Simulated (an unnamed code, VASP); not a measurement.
## One calculation of NiPdC6N6, two programs

INCAR

```
  PREC = Accurate
  ENCUT = 520
  EDIFF = 1E-7
  ISMEAR = 0
  SIGMA = 0.1
  LREAL = F
  LASPH = T
  NELM = 150
  ALGO = Normal
  ISIF = 2
  LWAVE = F
  LCHARG = F
  ISPIN = 2
  MAGMOM = 2 0 0 0 0 0 0 0 0 0 0 0 0 0
  LORBIT = 11
  LMAXMIX = 4
  GGA = PE
  NBANDS = 54
```

Contents of KPOINTS:

```
regular mesh
0
Gamma
  4 4 4
```

Contents of POSCAR:

```
NiPdC6N6
1.0
    0.0000000000      5.1155000000      5.1155000000
    5.1155000000      0.0000000000      5.1155000000
    5.1155000000      5.1155000000      0.0000000000
Ni Pd C N
1 1 6 6
Direct
    0.5000000000      0.5000000000      0.5000000000
    0.0000000000      0.0000000000      0.0000000000
    0.8105757000      0.1894243000      0.1894243000
    0.1894243000      0.8105757000      0.1894243000
    0.1894243000      0.1894243000      0.8105757000
    0.1894243000      0.8105757000      0.8105757000
    0.8105757000      0.1894243000      0.8105757000
    0.8105757000      0.8105757000      0.1894243000
    0.6962173800      0.3037826200      0.3037826200
    0.3037826200      0.6962173800      0.3037826200
    0.3037826200      0.3037826200      0.6962173800
    0.3037826200      0.6962173800      0.6962173800
    0.6962173800      0.3037826200      0.6962173800
    0.6962173800      0.6962173800      0.3037826200
```

Input for the unnamed code:

```yaml
crystal:
  lattice:
    - [0.0, 5.1155, 5.1155]
    - [5.1155, 0.0, 5.1155]
    - [5.1155, 5.1155, 0.0]
  atoms:
    - { symbol: Ni, position: [0.5, 0.5, 0.5], spin: 2.0 }
    - { symbol: Pd, position: [0.0, 0.0, 0.0] }
    - { symbol: C, position: [0.8105757, 0.1894243, 0.1894243] }
    - { symbol: C, position: [0.1894243, 0.8105757, 0.1894243] }
    - { symbol: C, position: [0.1894243, 0.1894243, 0.8105757] }
    - { symbol: C, position: [0.1894243, 0.8105757, 0.8105757] }
    - { symbol: C, position: [0.8105757, 0.1894243, 0.8105757] }
    - { symbol: C, position: [0.8105757, 0.8105757, 0.1894243] }
    - { symbol: "N", position: [0.69621738, 0.30378262, 0.30378262] }
    - { symbol: "N", position: [0.30378262, 0.69621738, 0.30378262] }
    - { symbol: "N", position: [0.30378262, 0.30378262, 0.69621738] }
    - { symbol: "N", position: [0.30378262, 0.69621738, 0.69621738] }
    - { symbol: "N", position: [0.69621738, 0.30378262, 0.69621738] }
    - { symbol: "N", position: [0.69621738, 0.69621738, 0.30378262] }
basis:
  ecutwfc: 420
kpoints:
  mp_grid: { grid: [4, 4, 4] }
hamiltonian:
  xc: pbe
scf:
  occupations: { method: gaussian, width: 0.1 }
  lower_state_search: "off"
output:
  forces: true
  stress: true
  eigenvalues: true
  populations: true
magnetization:
  spin_polarized: true
```

Alike in both runs: task single point; functional PBE; k mesh 4 × 4 × 4; occupations gaussian, width 0.1 eV; collinear spin.

|  | VASP | unnamed code |
| --- | --- | --- |
| version | VASP 6.6.1 | unnamed code |
| potentials or method | VASP PAW PBE potentials, release 64 (Ni, Pd, C, N) | scalar-relativistic, plane waves, PAW |
| plane-wave cutoff (eV) | 520 | 420 |
| valence electrons in the cell | 74 | 90 |

|  | VASP | unnamed code | unnamed code less VASP |
| --- | --- | --- | --- |
| gap on the k mesh at the Fermi level (eV) | 1.78 | 1.81 | +0.034 |
| least direct gap on the mesh (eV) | 1.86 | 1.89 | +0.033 |
| pressure (GPa) | 3.1 | 2.8 | -0.28 |
| rms of the force components (eV/Å) | 0.981 | 1.186 | +0.2049 |
| net moment per atom (μB) | 0.14 | 0.14 | 0.000 |
| size of the moment on the site where the two differ most (μB) | 0.06 | 0.04 | -0.028 |

Site moments also hang on the region over which each program counts them. Atom by atom the forces differ by 0.211 eV/Å (rms over components). VASP's potentials hold 74 valence electrons a cell and the unnamed code's 90, so a difference there can come from the potentials and not from the codes.

Noted on VASP's run: the standard files for N, O and F lose accuracy on very short bonds.

How long it took:

- unnamed code: 24 s of wall time on 1 thread of an Intel Xeon Platinum 8259CL (Skylake/Cascade Lake), started by `dft run input.yaml --threads 1 --pin off --max-ram 2560MiB --backend cpu --events-out ev --progress --plain --runs-dir out`.

Each time is that of a single run on a host shared with other jobs, which can slow it. A time includes anything else that the run computed. The unnamed code was a development build.
